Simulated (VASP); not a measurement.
# TiSi (P1) in VASP: single point with PBEsol

Aim: the single point of TiSi with PBEsol.

Everything below comes from runs of VASP 6.6.1. Logs are shortened: lines on timing, memory, paths and dates and some standing lists are left out, and cuts for length are marked.

## Step 1: The cell of the first run

The typed cell holds 4 atoms: a = 3.605 Å, b = 3.793 Å, c = 4.133 Å, α = 90.00°, β = 90.00°, γ = 90.00°.

## Step 2: Single point, PBEsol (atoms moved at random)

Contents of INCAR:

```
SYSTEM = TiSi
PREC = Accurate ; ENCUT = 500
EDIFF = 1E-6 ; ISMEAR = 0
SIGMA = 0.15 ; LREAL = .False.
LASPH = .True. ; NELM = 120
ALGO = Normal ; ISIF = 2
LWAVE = .False. ; LCHARG = .False.
GGA = PS ; NBANDS = 24
GGA_COMPAT = .False.
```

Contents of KPOINTS:

```
Automatic mesh
0
Gamma
  10 10 8
  0 0 0
```

Contents of POSCAR:

```
TiSi
1.0
   -3.6053394504      0.0000000000      0.0000000000
    0.0000000000      0.0000000000      3.7927044821
    0.0000000000      4.1325752560      0.0000000000
Ti Si
2 2
Direct
    0.0818984096      0.0195622098      0.5718468806
    0.4820372542      0.0452637175     -0.0158986506
    0.5838064535      0.5066600807      0.4988899357
    0.8522578827      0.4285139919     -0.0548381657
```

Potentials or basis: VASP PAW PBE potentials, release 64 (Ti_sv, Si).

Command:

```
$ cat potpaw_PBE.64/Ti_sv/POTCAR potpaw_PBE.64/Si/POTCAR > POTCAR
$ mpirun -np 1 vasp_std > vasp.out
```

OUTCAR:

```text
SYSTEM = TiSi
   PREC = Accurate
   ENCUT = 500
   EDIFF = 1E-6
   ISMEAR = 0
   LREAL = .False.
   LASPH = .True.
   NELM = 120
   ISIF = 2
   GGA = PS

 ion  position               nearest neighbor table
   1  0.082  0.020  0.572-   2 2.23   4 2.34   3 2.59   3 2.60   3 2.66   3 2.67   2 2.75   2 2.83
                             4 2.84
   2  0.482  0.045  0.984-   4 1.98   1 2.23   3 2.69   4 2.70   4 2.70   1 2.75   3 2.78   1 2.83
                             3 2.89   3 2.97
   3  0.584  0.507  0.499-   4 2.10   4 2.50   1 2.59   1 2.60   1 2.66   1 2.67   2 2.69   2 2.78
                             2 2.89   2 2.97
   4  0.852  0.429  0.945-   2 1.98   3 2.10   1 2.34   3 2.50   2 2.70   2 2.70   1 2.84

  LATTYP: Found a simple orthorhombic cell.
 ALAT       =     3.6053394504
 B/A-ratio  =     1.0519687631
 C/A-ratio  =     1.1462374938

  Lattice vectors:

 A1 = (  -3.6053394504,   0.0000000000,   0.0000000000)
 A2 = (   0.0000000000,   0.0000000000,   3.7927044821)
 A3 = (   0.0000000000,   4.1325752560,   0.0000000000)

Analysis of symmetry for initial positions (statically):
=====================================================================
 Subroutine PRICEL returns:
 Original cell was already a primitive cell.

 Routine SETGRP: Setting up the symmetry group for a
 simple orthorhombic supercell.

 Subroutine GETGRP returns: Found  1 space group operations
 (whereof  1 operations were pure point group operations)
 out of a pool of  8 trial point group operations.

The static configuration has the point symmetry C_1 .

Analysis of symmetry for dynamics (positions and initial velocities):
=====================================================================
 Subroutine PRICEL returns:
 Original cell was already a primitive cell.

 Routine SETGRP: Setting up the symmetry group for a
 simple orthorhombic supercell.

 Subroutine GETGRP returns: Found  1 space group operations
 (whereof  1 operations were pure point group operations)
 out of a pool of  8 trial point group operations.

The dynamic configuration has the point symmetry C_1 .

 Subroutine INISYM returns: Found  1 space group operations
 (whereof  1 operations are pure point group operations),
 and found     1 'primitive' translations

----------------------------------------------------------------------------------------

                                     Primitive cell

  volume of cell :      56.5088

  direct lattice vectors                    reciprocal lattice vectors
    -3.605339450  0.000000000  0.000000000    -0.277366393  0.000000000  0.000000000
     0.000000000  0.000000000  3.792704482     0.000000000  0.000000000  0.263664096
     0.000000000  4.132575256  0.000000000     0.000000000  0.241979864  0.000000000

  length of vectors
     3.605339450  3.792704482  4.132575256     0.277366393  0.263664096  0.241979864

  position of ions in fractional coordinates (direct lattice)
     0.081898410  0.019562210  0.571846881
     0.482037254  0.045263717  0.984101349
     0.583806454  0.506660081  0.498889936
     0.852257883  0.428513992  0.945161834

  ion indices of the primitive-cell ions
   primitive index   ion index
                 1           1
                 2           2
                 3           3
                 4           4

----------------------------------------------------------------------------------------

 KPOINTS: Automatic mesh

Automatic generation of k-mesh.
 Grid dimensions read from file:
 generate k-points for:   10   10    8

 Generating k-lattice:

  Cartesian coordinates                     Fractional coordinates (reciprocal lattice)
    -0.027736639  0.000000000  0.000000000     0.100000000  0.000000000  0.000000000
     0.000000000  0.000000000  0.026366410     0.000000000  0.100000000  0.000000000
     0.000000000  0.030247483  0.000000000     0.000000000  0.000000000  0.125000000

  Length of vectors
     0.027736639  0.026366410  0.030247483

  Shift w.r.t. Gamma in fractional coordinates (k-lattice)
     0.000000000  0.000000000  0.000000000

 Subroutine IBZKPT returns following result:
 ===========================================

 Found    404 irreducible k-points:

 Following reciprocal coordinates:
            Coordinates               Weight
  0.000000  0.000000  0.000000      1.000000
  0.100000  0.000000  0.000000      2.000000
  0.200000  0.000000  0.000000      2.000000
  0.300000  0.000000  0.000000      2.000000
  0.400000  0.000000  0.000000      2.000000
  0.500000  0.000000  0.000000      1.000000
[... 16 lines left out ...]
  0.300000 -0.200000  0.000000      2.000000
  0.400000  0.200000  0.000000      2.000000
 [... further k-points ...]
   k-points           NKPTS =    404   k-points in BZ     NKDIM =    404   number of bands    NBANDS=     24
   number of dos      NEDOS =    301   number of ions     NIONS =      4
   total plane-waves  NPLWV =  23520
   dimension x,y,z NGX =    28 NGY =   28 NGZ =   30
   dimension x,y,z NGXF=    56 NGYF=   56 NGZF=   60
   ions per type =               2   2
   NGX,Y,Z   is equivalent  to a cutoff of  12.91, 12.27, 12.07 a.u.
   NGXF,Y,Z  is equivalent  to a cutoff of  25.82, 24.55, 24.14 a.u.
 SYSTEM =  TiSi
   PREC   = accura    normal or accurate (medium, high low for compatibility)
   ISTART =      0    job   : 0-new  1-cont  2-samecut
   ICHARG =      2    charge: 1-file 2-atom 10-const
   ISPIN  =      1    spin polarized calculation?
   LNONCOLLINEAR =      F non collinear calculations
   LSORBIT =      F    spin-orbit coupling
   LASPH  =      T    aspherical Exc in radial PAW
   ENCUT  =  500.0 eV  36.75 Ry    6.06 a.u.   6.57  6.91  7.53*2*pi/ulx,y,z
   NELM   =    120;   NELMIN=  2; NELMDL= -5     # of ELM steps
   EDIFF  = 0.1E-05   stopping-criterion for ELM
   LREAL  =      F    real-space projection
   EDIFFG = 0.1E-04   stopping-criterion for IOM
   NSW    =      0    number of steps for IOM
   IBRION =     -1    ionic relax: 0-MD 1-quasi-New 2-CG
   NFREE  =      0    steps in history (QN), initial steepest desc. (CG)
   ISIF   =      2    stress and relaxation
   ISYM   =      2    0-nonsym 1-usesym 2-fastsym
   POTIM  = 0.5000    time-step for ionic-motion
   TEBEG  =    0.0;   TEEND  =   0.0 temperature during run
   PSTRESS=    0.0 pullay stress
   NELECT =      32.0000    total number of electrons
   NUPDOWN=      -1.0000    fix difference up-down
   EMIN   =  10.00;   EMAX   =-10.00  energy-range for DOS
   EFERMI =   0.00;   METHOD = LEGACY
   ISMEAR =     0;   SIGMA  =   0.15  broadening in eV -4-tet -1-fermi 0-gaus
   EFERMI_NEDOS =   21; number of points for ismear=-14 and -15
   IALGO  =     38    algorithm
   IMIX   =      4    mixing-type and parameters
     AMIX     =   0.40;   BMIX     =  1.00
     AMIX_MAG =   1.60;   BMIX_MAG =  1.00
  volume/ion in A,a.u.               =      14.13        95.34
  Fermi-wavevector in a.u.,A,eV,Ry     =   1.354418  2.559480 24.959197  1.834449
  Thomas-Fermi vector in A             =   2.481592
   LORBIT       =      0    0 simple, 1 ext, 2 COOP (PROOUT), +10 PAW based schemes
   GGA     = PS    functional components
   LHFCALC =     F    Hartree Fock is set to
   AEXX    =    0.0000 exact exchange contribution
   IVDW    =     0    specifies the selected vdW correction
   LEPSILON=     F    determine dielectric tensor
   LRPA    =     F    only Hartree local field effects (RPA)
 non-spin polarized calculation
 Gauss-broadening in eV      SIGMA  =   0.15
  energy-cutoff  :      500.00
  volume of cell :       56.51
 maximum number of plane-waves:      1450
 NGX is ok and might be reduce to    28
   NGX = 13   NGY = 13   NGZ = 15

 number of electron      32.0000002 magnetization

 Free energy of the ion-electron system (eV)
  ---------------------------------------------------
  ext. energy  EPLUGINS =         0.00000000
  ---------------------------------------------------
  free energy    TOTEN  =       -26.32913412 eV

  energy without entropy =      -26.29611609  energy(sigma->0) =      -26.31262511

 E-fermi :  10.2363     XC(G=0): -11.8494

 val. band max:       10.2358332109   @ k =  -0.3000   0.2000  -0.2500
 cond. band min:      10.2375499486   @ k =   0.2000   0.3000   0.5000
 fundamental gap:      0.0017167378
 Fermi energy:        10.2362856007

 k-point     1 :       0.0000    0.0000    0.0000
  band No.  band energies     occupation
      1     -46.1027      2.00000
      2     -45.6233      2.00000
      3     -23.1094      2.00000
      4     -22.6100      2.00000
      5     -22.4333      2.00000
      6     -22.2825      2.00000
[... 16 lines left out ...]
     23      14.2403      0.00000
     24      15.5749      0.00000

 k-point     2 :       0.1000    0.0000    0.0000
  band No.  band energies     occupation
      1     -46.0990      2.00000
      2     -45.6266      2.00000
      3     -23.1092      2.00000
      4     -22.6063      2.00000
      5     -22.4406      2.00000
      6     -22.2826      2.00000
[... 16 lines left out ...]
     23      14.0699      0.00000
     24      15.3822      0.00000

 k-point     3 :       0.2000    0.0000    0.0000
  band No.  band energies     occupation
      1     -46.0890      2.00000
      2     -45.6354      2.00000
      3     -23.1086      2.00000
      4     -22.5967      2.00000
      5     -22.4598      2.00000
      6     -22.2830      2.00000
[... 16 lines left out ...]
     23      14.0382      0.00000
     24      14.9780      0.00000
[... 514 lines left out ...]
 k-point    23 :       0.3000   -0.2000    0.0000
  band No.  band energies     occupation
      1     -46.0755      2.00000
      2     -45.6464      2.00000
      3     -23.1061      2.00000
      4     -22.5938      2.00000
      5     -22.4872      2.00000
      6     -22.2924      2.00000
[... 16 lines left out ...]
     23      14.0899      0.00000
     24      14.9846      0.00000

 k-point    24 :       0.4000    0.2000    0.0000
  band No.  band energies     occupation
      1     -46.0645      2.00000
      2     -45.6562      2.00000
      3     -23.1047      2.00000
      4     -22.5801      2.00000
      5     -22.5108      2.00000
      6     -22.2936      2.00000
[... 16 lines left out ...]
     23      13.9962      0.00000
     24      14.4024      0.00000

 [... further k-points ...]

------------------------ aborting loop because EDIFF is reached ----------------------------------------

  FORCE on cell =-STRESS in cart. coord.  units (eV):
  Direction    XX          YY          ZZ          XY          YZ          ZX
  --------------------------------------------------------------------------------------
  -------------------------------------------------------------------------------------
  Total       11.2328865     11.1842810      7.2179518     -2.0378544      0.7535424     -6.5724006
  in kB      318.4828257    317.1047263    204.6485270    -57.7787044     21.3649737   -186.3453977
  external PRESSURE =     280.0786930 kB  Pullay stress =       0.0000000 kB

 VOLUME and BASIS-vectors are now :
 -----------------------------------------------------------------------------
  energy-cutoff  :      500.00
  volume of cell :       56.51
      direct lattice vectors                 reciprocal lattice vectors
    -3.605339450  0.000000000  0.000000000    -0.277366393  0.000000000  0.000000000
     0.000000000  0.000000000  3.792704482     0.000000000  0.000000000  0.263664096
     0.000000000  4.132575256  0.000000000     0.000000000  0.241979864  0.000000000

 POSITION                                       TOTAL-FORCE (eV/Angst)
 -----------------------------------------------------------------------------------
     -0.29527      2.36320      0.07419         1.899769     -3.974818     -1.640720
     -1.73791      4.06687      0.17167         3.922905      3.490303     -6.280682
     -2.10482      2.06170      1.92161         2.066770     -2.988458      0.604206
     -3.07268      3.90595      1.62523        -7.889443      3.472973      7.317197
 -----------------------------------------------------------------------------------
    total drift:                               -0.000306     -0.000114     -0.000033

  FREE ENERGIE OF THE ION-ELECTRON SYSTEM (eV)
  ---------------------------------------------------
  free  energy   TOTEN  =       -26.3291341241 eV

  energy  without entropy=      -26.2961160930  energy(sigma->0) =      -26.31262511
```

Run time: 5.2 min. Hardware: 1 thread of Oxide Virtual Turin-like, shared host; peak memory 0.47 GiB.

What came out:

```
Free energy            : -26.3291 eV
Pressure               : 28.0 GPa
Largest force          : 11.307 eV/Å
Band gap on the k mesh : zero (bands 16 and 17 overlap by 0.87 eV)
```

Forces in eV/Å, atoms in the order of the input:
```
Ti   1.900 -3.975 -1.641
Ti   3.923  3.490 -6.281
Si   2.067 -2.988  0.604
Si  -7.889  3.473  7.317
```

Levels at points of the mesh, in eV from the Fermi level:
```
           k point  band 14  band 15  band 16  band 17  band 18  band 19
(0.00, 0.00, 0.00)    -1.63    -1.01    -0.72    -0.36     0.15     1.30
(0.50, 0.00, 0.00)    -1.78    -1.33    -0.17     0.45     0.68     1.43
(0.00, 0.50, 0.00)    -2.11    -1.03    -0.92     0.31     1.93     2.27
(0.50, 0.50, 0.00)    -1.67    -1.38    -0.38     0.39     0.68     0.83
(0.00, 0.00, 0.50)    -1.00    -0.83    -0.63     0.13     0.49     0.82
(0.50, 0.00, 0.50)    -2.40    -0.88    -0.70     0.75     2.04     2.31
(0.00, 0.50, 0.50)    -1.76    -0.52     0.08     0.71     1.19     1.71
(0.50, 0.50, 0.50)    -2.94    -0.86    -0.07     0.70     0.99     1.55
```

Caveat: the cell differs from its parent crystal (atoms moved at random); the stress differs along the axes, from 20 to 32 GPa; the PAW data sets were made with another functional, which shifts forces and pressure a little.
